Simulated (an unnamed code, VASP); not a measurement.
**Two plane-wave programs on Yb**

```
CELL_PARAMETERS angstrom
5.90111 0.00000 0.00000
-2.95056 5.11051 0.00000
0.00000 0.00000 3.51449
ATOMIC_POSITIONS crystal
Yb 0.00000 0.00000 0.00000
Yb 0.33333 0.66667 0.50000
Yb 0.66667 0.33333 0.50000
```

Alike in both runs: task single point; functional PBE; k mesh 8 × 8 × 12; occupations fermi-dirac, width 0.1 eV; no spin polarisation.

|  | VASP | unnamed code |
| --- | --- | --- |
| version | VASP 6.6.1 | unnamed code |
| potentials or method | VASP PAW PBE potentials, release 64 (Yb) | plane waves (420 eV) with PAW, scalar-relativistic |
| plane-wave cutoff (eV) | 690 | 420 |
| valence electrons in the cell | 72 | 72 |

```tsv
	VASP	unnamed code	unnamed code less VASP
pressure (GPa)	-0.2	0.0	+0.18
traceless stress, the component that is largest in VASP (GPa)	-0.03	-0.06	-0.022
```

The functional is the same, so the differences come from potentials, cutoffs and numerics.

Spin-orbit coupling is off throughout.
